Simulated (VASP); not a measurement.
**Co: relaxation of cell and atoms with PBEsol**

The system is Co.

```
CELL_PARAMETERS angstrom
-1.40414 1.40414 1.40414
1.40414 -1.40414 1.40414
1.40414 1.40414 -1.40414
ATOMIC_POSITIONS crystal
Co 0.00000 0.00000 0.00000
```

| Property | Result |
| --- | --- |
| Program | VASP 6.6.1 |
| Task | relaxation of cell and atoms |
| Functional | PBEsol |
| Potentials or basis | VASP PAW PBE potentials, release 64 (Co) |
| Cutoff | 600 eV |
| k mesh | 16 × 16 × 16 |
| Occupations | fermi-dirac, width 0.1 eV |
| Spin | no spin polarisation |
| Dipole correction | no |
| Further INCAR settings | ALGO = Normal; EDIFF = 1e-06; IBRION = 2; EDIFFG = -0.01; NSW = 80; ISIF = 3 |

- Relaxed volume: 10.10 Å³/atom
- Relaxed cell: a = 2.358 Å, b = 2.358 Å, c = 2.358 Å, α = 109.47°, β = 109.47°, γ = 109.47°
- Space group after relaxing (to 0.05 Å): Im-3m (No. 229)
- Energy gained by relaxing: 66.5 meV/atom
- Ionic steps: 4
- Pressure after relaxing: -0.1 GPa

Step by step:
```
step  energy change (eV)  largest force (eV/Å)  pressure (GPa)  volume (Å³)
   1              0.0000                0.0000          -19.84        11.07
   2              0.0518                0.0000           39.34         9.02
   3             -0.0665                0.0000           -0.65        10.12
   4             -0.0665                0.0000           -0.08        10.10
```

Final structure:
```xyz
1
Lattice="-1.3615 1.3615 1.3615 1.3615 -1.3615 1.3615 1.3615 1.3615 -1.3615" Properties=species:S:1:pos:R:3 pbc="T T T"
Co    1.3615   -1.3615    1.3615
```

Levels at points of the mesh, in eV from the Fermi level:
```tsv
k point	band 1	band 2	band 3	band 4	band 5	band 6	band 7	band 8
(0.00, 0.00, 0.00)	-9.26	-1.96	-1.96	-1.96	-0.30	-0.30	26.47	26.47
(0.50, 0.00, 0.00)	-4.93	-3.17	-0.34	-0.07	0.34	0.96	8.11	19.52
(0.50, 0.50, 0.50)	-4.60	-4.60	0.67	0.67	0.67	10.54	10.54	10.54
```

Run time: 59 s on 1 thread of AMD EPYC 7R43 64-Core Processor (Zen 3), on a shared host, peak memory 0.11 GiB.

Caveat: the PAW data sets were made with another functional, which shifts forces and pressure a little; the run has no spin polarisation. Spin polarisation is off, so any magnetic state and its effect on volume and gap are missing.
